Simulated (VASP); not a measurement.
# TiBAsS2 (an interface model) in VASP: single point with PBE+D3(BJ)

Aim: the single point of TiBAsS2 (an interface model) with PBE+D3(BJ).

All numbers are computed with VASP 6.6.1; they aren't measurements. Logs are shortened: lines on timing, memory, paths and dates and some standing lists are left out, and cuts for length are marked.

## Step 1: The cell of the first run

The cell holds layers of an interface, 5 atoms: a = 3.372 Å, b = 3.372 Å, c = 21.060 Å, α = 90.00°, β = 90.00°, γ = 120.00°.

## Step 2: Single point, PBE+D3(BJ)

INCAR

```
PREC     = Accurate       # precision mode
ENCUT    = 420            # plane-wave cutoff, eV
EDIFF    = 1E-6           # SCF threshold, eV
ISMEAR   = 0              # smearing method
SIGMA    = 0.04           # smearing width, eV
LREAL    = False          # projectors in reciprocal space
LASPH    = True           # aspherical terms in the spheres
NELM     = 120            # most SCF steps
ALGO     = Normal         # electronic algorithm
ISIF     = 2              # what is computed and relaxed
LWAVE    = False          # write WAVECAR
LCHARG   = False          # write CHGCAR
LDIPOL   = True         
IDIPOL   = 3            
DIPOL    = 0.5 0.5 0.512
GGA      = PE             # functional
IVDW     = 12             # dispersion correction
NBANDS   = 24             # bands
GGA_COMPAT= False        
NELMDL   = -8
```

KPOINTS

```
Automatic mesh
0
Gamma
  12 12 1
```

POSCAR

```
TiBAsS2
1.0
    3.3719663550      0.0000000000      0.0000000000
   -1.6859831775      2.9202085242      0.0000000000
    0.0000000000      0.0000000000     21.0600000000
S Ti B As
2 1 1 1
Direct
    0.3333333333      0.6666666667      0.3557880326
    0.6666666667      0.3333333333      0.4916735144
    0.0000000000      0.0000000000      0.4235992765
    0.3333333333      0.6666666667      0.6451320145
    0.0000000000      0.0000000000      0.6436362220
```

Potentials or basis: VASP PAW PBE potentials, release 64 (S, Ti_sv, B, As).

On the command line:

```sh
cat potpaw_PBE.64/S/POTCAR potpaw_PBE.64/Ti_sv/POTCAR potpaw_PBE.64/B/POTCAR potpaw_PBE.64/As/POTCAR > POTCAR
mpirun -np 1 vasp_std > vasp.out
```

OUTCAR:

```text
PREC = Accurate
   ENCUT = 420
   EDIFF = 1E-6
   ISMEAR = 0
   LREAL = False
   LASPH = True
   NELM = 120
   ISIF = 2
   GGA = PE
   IVDW = 12
   NELMDL = -8
 IVDW          = 12

 ion  position               nearest neighbor table
   1  0.333  0.667  0.356-   3 2.41   3 2.41   3 2.41
   2  0.667  0.333  0.492-   3 2.42   3 2.42   3 2.42
   3  0.000  0.000  0.424-   1 2.41   1 2.41   1 2.41   2 2.42   2 2.42   2 2.42
   4  0.333  0.667  0.645-   5 1.95   5 1.95   5 1.95
   5  0.000  0.000  0.644-   4 1.95   4 1.95   4 1.95

  LATTYP: Found a hexagonal cell.
 ALAT       =     3.3719663550
 C/A-ratio  =     6.2456139186

  Lattice vectors:

 A1 = (   3.3719663550,   0.0000000000,   0.0000000000)
 A2 = (  -1.6859831775,   2.9202085242,   0.0000000000)
 A3 = (   0.0000000000,   0.0000000000,  21.0600000000)

Analysis of symmetry for initial positions (statically):
=====================================================================
 Subroutine PRICEL returns:
 Original cell was already a primitive cell.

 Routine SETGRP: Setting up the symmetry group for a
 hexagonal supercell.

 Subroutine GETGRP returns: Found  6 space group operations
 (whereof  6 operations were pure point group operations)
 out of a pool of 24 trial point group operations.

The static configuration has the point symmetry C_3v.

Analysis of symmetry for dynamics (positions and initial velocities):
=====================================================================
 Subroutine PRICEL returns:
 Original cell was already a primitive cell.

 Routine SETGRP: Setting up the symmetry group for a
 hexagonal supercell.

 Subroutine GETGRP returns: Found  6 space group operations
 (whereof  6 operations were pure point group operations)
 out of a pool of 24 trial point group operations.

The dynamic configuration has the point symmetry C_3v.

 Subroutine INISYM returns: Found  6 space group operations
 (whereof  6 operations are pure point group operations),
 and found     1 'primitive' translations

----------------------------------------------------------------------------------------

                                     Primitive cell

  volume of cell :     207.3746

  direct lattice vectors                    reciprocal lattice vectors
     3.371966355  0.000000000  0.000000000     0.296562864  0.171220649  0.000000000
    -1.685983178  2.920208524  0.000000000     0.000000000  0.342441299  0.000000000
     0.000000000  0.000000000 21.060000000     0.000000000  0.000000000  0.047483381

  length of vectors
     3.371966355  3.371966355 21.060000000     0.342441299  0.342441299  0.047483381

  position of ions in fractional coordinates (direct lattice)
     0.333333333  0.666666667  0.355788033
     0.666666667  0.333333333  0.491673514
     0.000000000  0.000000000  0.423599276
     0.333333333  0.666666667  0.645132014
     0.000000000  0.000000000  0.643636222

  ion indices of the primitive-cell ions
   primitive index   ion index
                 1           1
                 2           2
                 3           3
                 4           4
                 5           5

----------------------------------------------------------------------------------------

 KPOINTS: Automatic mesh

Automatic generation of k-mesh.
 Grid dimensions read from file:
 generate k-points for:   12   12    1

 Generating k-lattice:

  Cartesian coordinates                     Fractional coordinates (reciprocal lattice)
     0.024713572  0.014268387  0.000000000     0.083333333  0.000000000  0.000000000
     0.000000000  0.028536775  0.000000000     0.000000000  0.083333333  0.000000000
     0.000000000  0.000000000  0.047483381     0.000000000  0.000000000  1.000000000

  Length of vectors
     0.028536775  0.028536775  0.047483381

  Shift w.r.t. Gamma in fractional coordinates (k-lattice)
     0.000000000  0.000000000  0.000000000

 Subroutine IBZKPT returns following result:
 ===========================================

 Found     19 irreducible k-points:

 Following reciprocal coordinates:
            Coordinates               Weight
  0.000000  0.000000  0.000000      1.000000
  0.083333  0.000000  0.000000      6.000000
  0.166667 -0.000000  0.000000      6.000000
  0.250000 -0.000000  0.000000      6.000000
  0.333333 -0.000000  0.000000      6.000000
  0.416667  0.000000  0.000000      6.000000
[... 11 lines left out ...]
  0.333333  0.250000  0.000000     12.000000
  0.333333  0.333333  0.000000      2.000000
   k-points           NKPTS =     19   k-points in BZ     NKDIM =     19   number of bands    NBANDS=     24
   number of dos      NEDOS =    301   number of ions     NIONS =      5
   total plane-waves  NPLWV =  82944
   dimension x,y,z NGX =    24 NGY =   24 NGZ =  144
   dimension x,y,z NGXF=    48 NGYF=   48 NGZF=  288
   ions per type =               2   1   1   1
   NGX,Y,Z   is equivalent  to a cutoff of  11.83, 11.83, 11.37 a.u.
   NGXF,Y,Z  is equivalent  to a cutoff of  23.67, 23.67, 22.73 a.u.
 SYSTEM =  unknown system
   PREC   = accura    normal or accurate (medium, high low for compatibility)
   ISTART =      0    job   : 0-new  1-cont  2-samecut
   ICHARG =      2    charge: 1-file 2-atom 10-const
   ISPIN  =      1    spin polarized calculation?
   LNONCOLLINEAR =      F non collinear calculations
   LSORBIT =      F    spin-orbit coupling
   LASPH  =      T    aspherical Exc in radial PAW
   ENCUT  =  420.0 eV  30.87 Ry    5.56 a.u.   5.63  5.63 35.19*2*pi/ulx,y,z
   NELM   =    120;   NELMIN=  2; NELMDL= -8     # of ELM steps
   EDIFF  = 0.1E-05   stopping-criterion for ELM
   LREAL  =      F    real-space projection
   EDIFFG = 0.1E-04   stopping-criterion for IOM
   NSW    =      0    number of steps for IOM
   IBRION =     -1    ionic relax: 0-MD 1-quasi-New 2-CG
   NFREE  =      0    steps in history (QN), initial steepest desc. (CG)
   ISIF   =      2    stress and relaxation
   ISYM   =      2    0-nonsym 1-usesym 2-fastsym
   POTIM  = 0.5000    time-step for ionic-motion
   TEBEG  =    0.0;   TEEND  =   0.0 temperature during run
   PSTRESS=    0.0 pullay stress
   NELECT =      32.0000    total number of electrons
   NUPDOWN=      -1.0000    fix difference up-down
   EMIN   =  10.00;   EMAX   =-10.00  energy-range for DOS
   EFERMI =   0.00;   METHOD = LEGACY
   ISMEAR =     0;   SIGMA  =   0.04  broadening in eV -4-tet -1-fermi 0-gaus
   EFERMI_NEDOS =   21; number of points for ismear=-14 and -15
   IALGO  =     38    algorithm
   IMIX   =      4    mixing-type and parameters
     AMIX     =   0.40;   BMIX     =  1.00
     AMIX_MAG =   1.60;   BMIX_MAG =  1.00
  volume/ion in A,a.u.               =      41.47       279.89
  Fermi-wavevector in a.u.,A,eV,Ry     =   0.878091  1.659352 10.490695  0.771044
  Thomas-Fermi vector in A             =   1.998130
   LORBIT       =      0    0 simple, 1 ext, 2 COOP (PROOUT), +10 PAW based schemes
   GGA     = PE    functional components
   LHFCALC =     F    Hartree Fock is set to
   AEXX    =    0.0000 exact exchange contribution
   IVDW    =    12    specifies the selected vdW correction
   LEPSILON=     F    determine dielectric tensor
   LRPA    =     F    only Hartree local field effects (RPA)
 non-spin polarized calculation
 Gauss-broadening in eV      SIGMA  =   0.04
  energy-cutoff  :      420.00
  volume of cell :      207.37
 maximum number of plane-waves:      4087
 NGX is ok and might be reduce to    24
   NGX = 11   NGY = 11   NGZ = 71

 dipolmoment           0.000000      0.000000      0.030402 electrons x Angstroem

 number of electron      32.0000012 magnetization

 dipolmoment           0.000000      0.000000     -0.037061 electrons x Angstroem

 Free energy of the ion-electron system (eV)
  ---------------------------------------------------
  ext. energy  EPLUGINS =         0.00000000
  ---------------------------------------------------
  free energy    TOTEN  =       -30.55717926 eV

  energy without entropy =      -30.55612425  energy(sigma->0) =      -30.55665175

 E-fermi :  -0.9000     XC(G=0):  -4.8218

 val. band max:       -0.9318707762   @ k =   0.5000  -0.0000   0.0000
 cond. band min:      -0.8744089917   @ k =   0.0000   0.0000   0.0000
 fundamental gap:      0.0574617844
 Fermi energy:        -0.8999810484

 k-point     1 :       0.0000    0.0000    0.0000
  band No.  band energies     occupation
      1     -58.5501      2.00000
      2     -34.7826      2.00000
      3     -34.7344      2.00000
      4     -34.7344      2.00000
      5     -14.7671      2.00000
      6     -14.5176      2.00000
[... 16 lines left out ...]
     23       3.4044      0.00000
     24       4.0582      0.00000

 k-point     2 :       0.0833    0.0000    0.0000
  band No.  band energies     occupation
      1     -58.5491      2.00000
      2     -34.7807      2.00000
      3     -34.7442      2.00000
      4     -34.7366      2.00000
      5     -14.6738      2.00000
      6     -14.4305      2.00000
[... 16 lines left out ...]
     23       3.5222      0.00000
     24       4.3449      0.00000

 k-point     3 :       0.1667   -0.0000    0.0000
  band No.  band energies     occupation
      1     -58.5466      2.00000
      2     -34.7756      2.00000
      3     -34.7706      2.00000
      4     -34.7426      2.00000
      5     -14.4021      2.00000
      6     -14.1764      2.00000
[... 16 lines left out ...]
     23       3.8625      0.00000
     24       4.8730      0.00000
[... 379 lines left out ...]
 k-point    18 :       0.3333    0.2500    0.0000
  band No.  band energies     occupation
      1     -58.5347      2.00000
      2     -34.8521      2.00000
      3     -34.8103      2.00000
      4     -34.7509      2.00000
      5     -12.9106      2.00000
      6     -12.8163      2.00000
[... 16 lines left out ...]
     23       5.1651      0.00000
     24       5.9956      0.00000

 k-point    19 :       0.3333    0.3333    0.0000
  band No.  band energies     occupation
      1     -58.5342      2.00000
      2     -34.8342      2.00000
      3     -34.8341      2.00000
      4     -34.7499      2.00000
      5     -12.8573      2.00000
      6     -12.7817      2.00000
[... 16 lines left out ...]
     23       5.7687      0.00000
     24       5.7975      0.00000

------------------------ aborting loop because EDIFF is reached ----------------------------------------

 vacuum level on the upper side and lower side of the slab       (xc-potential included)        -0.482         0.176

 Edisp (eV)   -1.37225

 E8    (eV) :    -0.5742

  FORCE on cell =-STRESS in cart. coord.  units (eV):
  Direction    XX          YY          ZZ          XY          YZ          ZX
  --------------------------------------------------------------------------------------
  -------------------------------------------------------------------------------------
  Total      -0.10442    -0.10442    -0.05604     0.00000    -0.00000     0.00000
  in kB      -0.80678    -0.80678    -0.43299     0.00000    -0.00000     0.00000
  external pressure =       -0.68 kB  Pullay stress =        0.00 kB

 VOLUME and BASIS-vectors are now :
 -----------------------------------------------------------------------------
  energy-cutoff  :      420.00
  volume of cell :      207.37
      direct lattice vectors                 reciprocal lattice vectors
     3.371966355  0.000000000  0.000000000     0.296562864  0.171220649  0.000000000
    -1.685983178  2.920208524  0.000000000     0.000000000  0.342441299  0.000000000
     0.000000000  0.000000000 21.060000000     0.000000000  0.000000000  0.047483381

 POSITION                                       TOTAL-FORCE (eV/Angst)
 -----------------------------------------------------------------------------------
     -0.00000      1.94681      7.49290         0.000000     -0.000000     -0.014933
      1.68598      0.97340     10.35464         0.000000      0.000000      0.012558
      0.00000      0.00000      8.92100         0.000000      0.000000      0.001741
     -0.00000      1.94681     13.58648        -0.000000     -0.000000      0.002510
      0.00000      0.00000     13.55498         0.000000      0.000000     -0.001876
 -----------------------------------------------------------------------------------
    total drift:                               -0.000001      0.000000     -0.000014

  FREE ENERGIE OF THE ION-ELECTRON SYSTEM (eV)
  ---------------------------------------------------
  free  energy   TOTEN  =       -31.9294259901 eV

  energy  without entropy=      -31.9283709744  energy(sigma->0) =      -31.92889848

 vacuum level on the upper side and lower side of the slab         4.002         4.678
```

Run time: 2.7 min. Hardware: 1 thread of Intel Xeon 8481C, shared host; peak memory 0.33 GiB.

Results:

- Free energy: -31.9294 eV
- Largest force: 0.015 eV/Å
- Band gap on the k mesh: zero (bands 16 and 17 overlap by 0.16 eV)
- Dispersion energy per atom: -0.274 eV

Forces in eV/Å, atoms in the order of the input:
```
S    0.000  0.000 -0.015
S    0.000  0.000  0.013
Ti   0.000  0.000  0.002
B    0.000  0.000  0.003
As   0.000  0.000 -0.002
```

The gap in the log of VASP goes by the Fermi energy; the results here count the filled bands.